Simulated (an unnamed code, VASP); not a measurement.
## BiN in VASP and in the unnamed code

```
CELL_PARAMETERS angstrom
3.49365 0.00000 0.00000
-1.74682 3.02559 0.00000
0.00000 0.00000 3.27456
ATOMIC_POSITIONS crystal
Bi 0.00000 0.00000 0.50000
N 0.66667 0.33333 0.00000
```

Change from the starting cell: species swapped into the AgPt type (P-6m2, No. 187).

Alike in both runs: task relaxation of cell and atoms; functional PBE; k mesh 18 × 18 × 16; occupations gaussian, width 0.1 eV; no spin polarisation.

|  | VASP | unnamed code |
| --- | --- | --- |
| version | VASP 6.6.1 | unnamed code |
| potentials or method | VASP PAW PBE potentials, release 64 (Bi_d, N) | scalar-relativistic, plane waves, PAW |
| plane-wave cutoff (eV) | 600 | 420 |
| valence electrons in the cell | 20 | 20 |

VASP gave:

* gap on the k mesh at the Fermi level, each at its own relaxed structure (eV): none
* relaxed volume (Å³/atom): 17.22
* relaxed length of the cell vector where the two differ most in proportion (Å): 3.267

Estimate the unnamed code's values.

gap on the k mesh at the Fermi level, each at its own relaxed structure (eV): none; relaxed volume (Å³/atom): 17.23; relaxed length of the cell vector where the two differ most in proportion (Å): 3.268.

A gap of «none» marks a metal or a gap that the smearing closes.

Neither program's run includes spin-orbit coupling.

How long it took:

|  | VASP | unnamed code |
| --- | --- | --- |
| wall time | not given | 112 s |
| run on | 1 core | 1 thread |
| processor | Intel Xeon 6975P-C (Granite Rapids) | Arm Neoverse V2 |
| launch command | `mpirun -np 1 vasp_std > vasp.out` | `dft run input.yaml --threads 1 --pin off --max-ram 2048MiB --backend cpu --events-out ev --progress --plain --runs-dir out` |

Each time is that of a single run on a host shared with other jobs, which can slow it. The unnamed code's time covers its whole relaxation, of 6 steps. The unnamed code was a development build.
